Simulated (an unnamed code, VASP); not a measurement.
## Ga2AsP: VASP beside the unnamed code

The input POSCAR:

```
Ga2AsP
1.0
    3.9183897704      0.0000000000      0.0000000000
   -1.9591948852      3.3934250831      0.0000000000
    0.0000000000      0.0000000000      6.4588142234
P As Ga
1 1 2
Direct
    0.6666666667      0.3333333333     -0.0001326267
    0.3333333333      0.6666666667      0.4988408442
    0.6666666667      0.3333333333      0.6329185593
    0.3333333333      0.6666666667      0.1183732232
```

Contents of INCAR.step1:

```
PREC = Accurate ; ENCUT = 520
EDIFF = 1E-5 ; ISMEAR = 0
SIGMA = 0.01 ; LREAL = F
LASPH = T ; NELM = 100
ALGO = Normal ; ISIF = 2
LWAVE = T ; LCHARG = F
GGA = PE ; NBANDS = 26
```

Contents of INCAR.step2:

```
PREC = Accurate ; ENCUT = 520
EDIFF = 1E-6 ; ISMEAR = 0
SIGMA = 0.01 ; LREAL = F
LASPH = T ; NELM = 100
ALGO = Normal ; ISIF = 2
LWAVE = F ; LCHARG = F
GGA = PE ; LHFCALC = T
HFSCREEN = 0.2079 ; PRECFOCK = Normal
ISTART = 1 ; NBANDS = 26
```

File KPOINTS:

```
regular mesh
0
Gamma
  6 6 2
```

Input for the unnamed code:

```yaml
crystal:
  lattice:
    - [3.9183897704, 0.0, 0.0]
    - [-1.9591948852, 3.3934250831, 0.0]
    - [0.0, 0.0, 6.4588142234]
  atoms:
    - { symbol: P, position: [0.6666666667, 0.3333333333, -0.0001326267] }
    - { symbol: As, position: [0.3333333333, 0.6666666667, 0.4988408442] }
    - { symbol: Ga, position: [0.6666666667, 0.3333333333, 0.6329185593] }
    - { symbol: Ga, position: [0.3333333333, 0.6666666667, 0.1183732232] }
kpoints:
  mp_grid: { grid: [6, 6, 2] }
hamiltonian:
  xc: hse06
scf:
  occupations: { method: fixed }
  n_extra_bands: 5
output:
  forces: true
  stress: true
  eigenvalues: true
  write_density: true
  write_potential: true
  elf: true
  volumetric_format: npy
```

Alike in both runs: task single point; functional HSE06; k mesh 6 × 6 × 2; no spin polarisation.

|  | VASP | unnamed code |
| --- | --- | --- |
| version | VASP 6.6.1 | unnamed code |
| potentials or method | VASP PAW PBE potentials, release 64 (P, As, Ga_d) | plane waves, PAW |
| plane-wave cutoff (eV) | 520 | 420 |
| occupations | gaussian, width 0.01 eV | fixed |
| valence electrons in the cell | 36 | 46 |

|  | VASP | unnamed code | unnamed code less VASP |
| --- | --- | --- | --- |
| gap on the k mesh at the Fermi level (eV) | 1.66 | 1.66 | -0.001 |
| pressure (GPa) | 0.4 | 0.6 | +0.16 |
| traceless stress, the component that is largest in VASP (GPa) | -0.13 | -0.12 | +0.013 |
| rms of the force components (eV/Å) | 0.010 | 0.010 | +0.0007 |

Atom by atom the forces differ by 0.001 eV/Å (rms over components). VASP's potentials hold 36 valence electrons a cell and the unnamed code's 46, so a difference there can come from the potentials and not from the codes. The unnamed code's warnings: stress exchange threshold loose, stress scf threshold loose.

The k mesh is coarse, so the values compare programs but aren't converged.

Run times:

|  | VASP | unnamed code |
| --- | --- | --- |
| wall time | not given | 33 s |
| run on | 1 core | 4 threads |
| processor | Intel Xeon 6975P-C (Granite Rapids) | not recorded |
| launch command | `mpirun -np 1 vasp_std > vasp.out` | `dft run input.yaml --threads 4 --pin off --max-ram 3686MiB --backend cpu --events-out ev --progress --plain --runs-dir out` |

Each run was timed once on a shared host, so it is rough. A time includes anything else that the run computed. The unnamed code was a development build. These times show the scale of the cost.
